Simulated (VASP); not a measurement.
Set up this calculation in VASP 6.6.1, as the native input.

* Task: single point
* Functional: LDA
* Potentials or basis: VASP PAW LDA potentials, release 64 (Ga_d, As)
* Cutoff: 400 eV
* k mesh: 12 × 12 × 1
* Occupations: gaussian, width 0.02 eV
* Spin: no spin polarisation
* Dipole correction: yes
* Further INCAR settings: ALGO = Normal; EDIFF = 1e-06; NBANDS = 16; NELMDL = -8

The structure of GaAs lies in POSCAR:

```
GaAs
1.0
    4.0870000000      0.0000000000      0.0000000000
   -2.0435000000      3.5394458253      0.0000000000
    0.0000000000      0.0000000000     28.0000000000
Ga As
1 1
Direct
    0.3333333333      0.6666666667      0.5025535714
    0.6666666667      0.3333333333      0.4974464286
```

The input as run:

INCAR

```
PREC = Accurate
ENCUT = 400
EDIFF = 1E-6
ISMEAR = 0
SIGMA = 0.02
LREAL = False
LASPH = True
NELM = 120
ALGO = Normal
ISIF = 2
LWAVE = False
LCHARG = False
LDIPOL = True
IDIPOL = 3
DIPOL = 0.5 0.5 0.500
GGA = CA
NBANDS = 16
GGA_COMPAT = False
NELMDL = -8
```

KPOINTS

```
Automatic mesh
0
Gamma
  12 12 1
```

Potentials or basis: VASP PAW LDA potentials, release 64 (Ga_d, As).

Run with:

```console
$ cat potpaw_LDA.64/Ga_d/POTCAR potpaw_LDA.64/As/POTCAR > POTCAR
$ mpirun -np 1 vasp_std > vasp.out
```

It gave:

```yaml
Largest_force: 0.145 eV/Å
Band_gap_on_the_k_mesh: zero (bands 9 and 10 overlap by 0.18 eV)
```

It took 90 s on 1 thread of Intel(R) Xeon(R) Processor (Emerald Rapids), on a shared host, peak memory 0.34 GiB.
